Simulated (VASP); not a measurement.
# Al (P6_3/mmc) in VASP: single point with PBE+D3(BJ)

Aim: the single point of Al with PBE+D3(BJ).

All numbers are computed with VASP 6.6.1; they aren't measurements. Logs are shortened: lines on timing, memory, paths and dates and some standing lists are left out, and cuts for length are marked.

### Step 1. The cell of the first run

It takes space group P6_3/mmc (No. 194, hexagonal). Conventional cell: a = 2.812 Å, b = 2.812 Å, c = 4.989 Å, α = 90.00°, β = 90.00°, γ = 120.00°. Within 3.7 Å of Al (site symmetry -6m2) lie 12 Al at 2.81 to 2.98 Å.

This isn't the form of Al at room conditions, which is fcc.

### Step 2. Single point, PBE+D3(BJ)

Input file INCAR:

```
SYSTEM = Al
PREC     = Accurate       ! precision mode
ENCUT    = 500            ! plane-wave cutoff, eV
EDIFF    = 1E-6           ! SCF threshold, eV
ISMEAR   = 0              ! smearing method
SIGMA    = 0.15           ! smearing width, eV
LREAL    = .FALSE.        ! projectors in reciprocal space
LASPH    = .TRUE.         ! aspherical terms in the spheres
NELM     = 120            ! most SCF steps
ALGO     = Normal         ! electronic algorithm
ISIF     = 2              ! what is computed and relaxed
LWAVE    = .FALSE.        ! write WAVECAR
LCHARG   = .FALSE.        ! write CHGCAR
GGA      = PE             ! functional
IVDW     = 12             ! dispersion correction
NBANDS   = 10             ! bands
GGA_COMPAT= .FALSE.
```

Input file KPOINTS:

```
regular mesh
0
G
  27 27 15
  0 0 0
```

Input file POSCAR:

```
Al
1.0
    2.8124553515      0.0000000000      0.0000000000
   -1.4062276757      2.4356577814      0.0000000000
    0.0000000000      0.0000000000      4.9885212500
Al
2
Direct
    0.6666666667      0.3333333333      0.7500000000
    0.3333333333      0.6666666667      0.2500000000
```

Potentials or basis: VASP PAW PBE potentials, release 64 (Al).

Started as:

```bash
cat potpaw_PBE.64/Al/POTCAR > POTCAR
mpirun -np 1 vasp_std > vasp.out
```

OUTCAR:

```text
SYSTEM = Al
   PREC = Accurate
   ENCUT = 500
   EDIFF = 1E-6
   ISMEAR = 0
   LREAL = .FALSE.
   LASPH = .TRUE.
   NELM = 120
   ISIF = 2
   GGA = PE
   IVDW = 12
 IVDW          = 12

 ion  position               nearest neighbor table
   1  0.667  0.333  0.750-   2 2.98   2 2.98   2 2.98   2 2.98   2 2.98   2 2.98
   2  0.333  0.667  0.250-   1 2.98   1 2.98   1 2.98   1 2.98   1 2.98   1 2.98

  LATTYP: Found a hexagonal cell.
 ALAT       =     2.8124553515
 C/A-ratio  =     1.7737246024

  Lattice vectors:

 A1 = (   2.8124553515,   0.0000000000,   0.0000000000)
 A2 = (  -1.4062276757,   2.4356577814,   0.0000000000)
 A3 = (   0.0000000000,   0.0000000000,   4.9885212500)

Analysis of symmetry for initial positions (statically):
=====================================================================
 Subroutine PRICEL returns:
 Original cell was already a primitive cell.

 Routine SETGRP: Setting up the symmetry group for a
 hexagonal supercell.

 Subroutine GETGRP returns: Found 24 space group operations
 (whereof 12 operations were pure point group operations)
 out of a pool of 24 trial point group operations.

The static configuration has the point symmetry D_3d.
 The point group associated with its full space group is D_6h.

Analysis of symmetry for dynamics (positions and initial velocities):
=====================================================================
 Subroutine PRICEL returns:
 Original cell was already a primitive cell.

 Routine SETGRP: Setting up the symmetry group for a
 hexagonal supercell.

 Subroutine GETGRP returns: Found 24 space group operations
 (whereof 12 operations were pure point group operations)
 out of a pool of 24 trial point group operations.

The dynamic configuration has the point symmetry D_3d.
 The point group associated with its full space group is D_6h.

 Subroutine INISYM returns: Found 24 space group operations
 (whereof 12 operations are pure point group operations),
 and found     1 'primitive' translations

----------------------------------------------------------------------------------------

                                     Primitive cell

  volume of cell :      34.1723

  direct lattice vectors                    reciprocal lattice vectors
     2.812455352  0.000000000  0.000000000     0.355561200  0.205283355  0.000000000
    -1.406227676  2.435657781  0.000000000     0.000000000  0.410566709  0.000000000
     0.000000000  0.000000000  4.988521250     0.000000000  0.000000000  0.200460207

  length of vectors
     2.812455352  2.812455351  4.988521250     0.410566709  0.410566709  0.200460207

  position of ions in fractional coordinates (direct lattice)
     0.666666667  0.333333333  0.750000000
     0.333333333  0.666666667  0.250000000

  ion indices of the primitive-cell ions
   primitive index   ion index
                 1           1
                 2           2

----------------------------------------------------------------------------------------

 KPOINTS: regular mesh

Automatic generation of k-mesh.
 Grid dimensions read from file:
 generate k-points for:   27   27   15

 Generating k-lattice:

  Cartesian coordinates                     Fractional coordinates (reciprocal lattice)
     0.013168933  0.007603087  0.000000000     0.037037037  0.000000000  0.000000000
     0.000000000  0.015206174  0.000000000     0.000000000  0.037037037  0.000000000
     0.000000000  0.000000000  0.013364014     0.000000000  0.000000000  0.066666667

  Length of vectors
     0.015206174  0.015206174  0.013364014

  Shift w.r.t. Gamma in fractional coordinates (k-lattice)
     0.000000000  0.000000000  0.000000000

 Subroutine IBZKPT returns following result:
 ===========================================

 Found    600 irreducible k-points:

 Following reciprocal coordinates:
            Coordinates               Weight
  0.000000  0.000000  0.000000      1.000000
  0.037037  0.000000  0.000000      6.000000
  0.074074  0.000000  0.000000      6.000000
  0.111111  0.000000  0.000000      6.000000
  0.148148  0.000000  0.000000      6.000000
  0.185185  0.000000  0.000000      6.000000
[... 16 lines left out ...]
  0.333333  0.037037  0.000000     12.000000
  0.370370  0.037037  0.000000     12.000000
 [... further k-points ...]
   k-points           NKPTS =    600   k-points in BZ     NKDIM =    600   number of bands    NBANDS=     10
   number of dos      NEDOS =    301   number of ions     NIONS =      2
   total plane-waves  NPLWV =  20736
   dimension x,y,z NGX =    24 NGY =   24 NGZ =   36
   dimension x,y,z NGXF=    48 NGYF=   48 NGZF=   72
   ions per type =               2
   NGX,Y,Z   is equivalent  to a cutoff of  14.19, 14.19, 12.00 a.u.
   NGXF,Y,Z  is equivalent  to a cutoff of  28.37, 28.37, 23.99 a.u.
 SYSTEM =  Al
   PREC   = accura    normal or accurate (medium, high low for compatibility)
   ISTART =      0    job   : 0-new  1-cont  2-samecut
   ICHARG =      2    charge: 1-file 2-atom 10-const
   ISPIN  =      1    spin polarized calculation?
   LNONCOLLINEAR =      F non collinear calculations
   LSORBIT =      F    spin-orbit coupling
   LASPH  =      T    aspherical Exc in radial PAW
   ENCUT  =  500.0 eV  36.75 Ry    6.06 a.u.   5.13  5.13  9.10*2*pi/ulx,y,z
   NELM   =    120;   NELMIN=  2; NELMDL= -5     # of ELM steps
   EDIFF  = 0.1E-05   stopping-criterion for ELM
   LREAL  =      F    real-space projection
   EDIFFG = 0.1E-04   stopping-criterion for IOM
   NSW    =      0    number of steps for IOM
   IBRION =     -1    ionic relax: 0-MD 1-quasi-New 2-CG
   NFREE  =      0    steps in history (QN), initial steepest desc. (CG)
   ISIF   =      2    stress and relaxation
   ISYM   =      2    0-nonsym 1-usesym 2-fastsym
   POTIM  = 0.5000    time-step for ionic-motion
   TEBEG  =    0.0;   TEEND  =   0.0 temperature during run
   PSTRESS=    0.0 pullay stress
   NELECT =       6.0000    total number of electrons
   NUPDOWN=      -1.0000    fix difference up-down
   EMIN   =  10.00;   EMAX   =-10.00  energy-range for DOS
   EFERMI =   0.00;   METHOD = LEGACY
   ISMEAR =     0;   SIGMA  =   0.15  broadening in eV -4-tet -1-fermi 0-gaus
   EFERMI_NEDOS =   21; number of points for ismear=-14 and -15
   IALGO  =     38    algorithm
   IMIX   =      4    mixing-type and parameters
     AMIX     =   0.40;   BMIX     =  1.00
     AMIX_MAG =   1.60;   BMIX_MAG =  1.00
  volume/ion in A,a.u.               =      17.09       115.30
  Fermi-wavevector in a.u.,A,eV,Ry     =   0.916714  1.732339 11.433861  0.840365
  Thomas-Fermi vector in A             =   2.041601
   LORBIT       =      0    0 simple, 1 ext, 2 COOP (PROOUT), +10 PAW based schemes
   GGA     = PE    functional components
   LHFCALC =     F    Hartree Fock is set to
   AEXX    =    0.0000 exact exchange contribution
   IVDW    =    12    specifies the selected vdW correction
   LEPSILON=     F    determine dielectric tensor
   LRPA    =     F    only Hartree local field effects (RPA)
 non-spin polarized calculation
 Gauss-broadening in eV      SIGMA  =   0.15
  energy-cutoff  :      500.00
  volume of cell :       34.17
 maximum number of plane-waves:       888
 NGX is ok and might be reduce to    24

 number of electron       6.0000000 magnetization

 Free energy of the ion-electron system (eV)
  ---------------------------------------------------
  ext. energy  EPLUGINS =         0.00000000
  ---------------------------------------------------
  free energy    TOTEN  =        -7.40855033 eV

  energy without entropy =       -7.39909230  energy(sigma->0) =       -7.40382131

 E-fermi :   7.6199     XC(G=0): -10.0683

 val. band max:        7.6149505266   @ k =   0.2222   0.0741   0.2667
 cond. band min:       7.6233338621   @ k =   0.2593   0.2593   0.3333
 fundamental gap:      0.0083833355
 Fermi energy:         7.6199238981

 k-point     1 :       0.0000    0.0000    0.0000
  band No.  band energies     occupation
      1      -3.2632      2.00000
      2       2.3266      2.00000
      3       2.8138      2.00000
      4      18.2204      0.00000
      5      19.0097      0.00000
      6      19.2572      0.00000
      7      19.2572      0.00000
      8      19.4588      0.00000
      9      19.4588      0.00000
     10      22.4477      0.00000

 k-point     2 :       0.0370    0.0000    0.0000
  band No.  band energies     occupation
      1      -3.2289      2.00000
      2       2.3602      2.00000
      3       2.8459      2.00000
      4      17.9474      0.00000
      5      18.5190      0.00000
      6      18.5942      0.00000
      7      19.0325      0.00000
      8      19.8269      0.00000
      9      20.1761      0.00000
     10      22.5673      0.00000

 k-point     3 :       0.0741    0.0000    0.0000
  band No.  band energies     occupation
      1      -3.1263      2.00000
      2       2.4611      2.00000
      3       2.9422      2.00000
      4      16.7590      0.00000
      5      17.8976      0.00000
      6      18.2714      0.00000
      7      19.0974      0.00000
      8      19.6647      0.00000
      9      21.0200      0.00000
     10      21.6660      0.00000

 k-point     4 :       0.1111    0.0000    0.0000
  band No.  band energies     occupation
      1      -2.9554      2.00000
      2       2.6288      2.00000
      3       3.1026      2.00000
      4      15.3667      0.00000
      5      17.2573      0.00000
      6      18.0455      0.00000
      7      19.1606      0.00000
      8      19.1835      0.00000
      9      20.8735      0.00000
     10      21.2571      0.00000
[... 222 lines left out ...]
 k-point    22 :       0.2963    0.0370    0.0000
  band No.  band energies     occupation
      1      -0.7862      2.00000
      2       4.7015      2.00000
      3       5.1546      2.00000
      4       8.1953      0.00000
      5      13.1030      0.00000
      6      13.8690      0.00000
      7      14.2669      0.00000
      8      16.9602      0.00000
      9      18.7921      0.00000
     10      19.7887      0.00000

 k-point    23 :       0.3333    0.0370    0.0000
  band No.  band energies     occupation
      1      -0.1824      2.00000
      2       5.2089      2.00000
      3       5.7299      2.00000
      4       7.1176      2.00000
      5      12.1214      0.00000
      6      12.7266      0.00000
      7      13.9205      0.00000
      8      16.7035      0.00000
      9      18.5722      0.00000
     10      19.5136      0.00000

 k-point    24 :       0.3704    0.0370    0.0000
  band No.  band energies     occupation
      1       0.4852      2.00000
      2       5.3958      2.00000
      3       6.3666      2.00000
      4       6.4749      2.00000
      5      11.1408      0.00000
      6      11.6464      0.00000
      7      13.6788      0.00000
      8      16.4985      0.00000
      9      18.3984      0.00000
     10      19.2928      0.00000

 [... further k-points ...]

------------------------ aborting loop because EDIFF is reached ----------------------------------------

 Edisp (eV)   -0.64906

 E8    (eV) :    -0.2902

  FORCE on cell =-STRESS in cart. coord.  units (eV):
  Direction    XX          YY          ZZ          XY          YZ          ZX
  --------------------------------------------------------------------------------------
  -------------------------------------------------------------------------------------
  Total      -0.70617    -0.70617    -1.47319    -0.00000     0.00000     0.00000
  in kB     -33.10882   -33.10882   -69.07106    -0.00000     0.00000     0.00000
  external pressure =      -45.10 kB  Pullay stress =        0.00 kB

 VOLUME and BASIS-vectors are now :
 -----------------------------------------------------------------------------
  energy-cutoff  :      500.00
  volume of cell :       34.17
      direct lattice vectors                 reciprocal lattice vectors
     2.812455352  0.000000000  0.000000000     0.355561200  0.205283355  0.000000000
    -1.406227676  2.435657781  0.000000000     0.000000000  0.410566709  0.000000000
     0.000000000  0.000000000  4.988521250     0.000000000  0.000000000  0.200460207

 POSITION                                       TOTAL-FORCE (eV/Angst)
 -----------------------------------------------------------------------------------
      1.40623      0.81189      3.74139         0.000000     -0.000000      0.000000
     -0.00000      1.62377      1.24713        -0.000000      0.000000      0.000000
 -----------------------------------------------------------------------------------
    total drift:                               -0.000000      0.000000     -0.000000

  FREE ENERGIE OF THE ION-ELECTRON SYSTEM (eV)
  ---------------------------------------------------
  free  energy   TOTEN  =        -8.0576077888 eV

  energy  without entropy=       -8.0481497557  energy(sigma->0) =       -8.05287877
```

Wall time 1.9 min (1 thread of Intel Xeon Platinum 8259CL at 2.50GHz (Skylake/Cascade Lake), shared host); peak memory 0.28 GiB.

Results:

```
Free energy                : -8.0576 eV
Pressure                   : -4.5 GPa
Band gap on the k mesh     : zero (bands 3 and 4 overlap by 6.01 eV)
Dispersion energy per atom : -0.325 eV
```

Levels at points of the mesh, in eV from the Fermi level:
| k point | band 1 | band 2 | band 3 | band 4 | band 5 | band 6 | band 7 |
| --- | --- | --- | --- | --- | --- | --- | --- |
| (0.00, 0.00, 0.00) | -10.88 | -5.29 | -4.81 | 10.60 | 11.39 | 11.64 | 11.64 |

Caveat: the cell stands under tension.
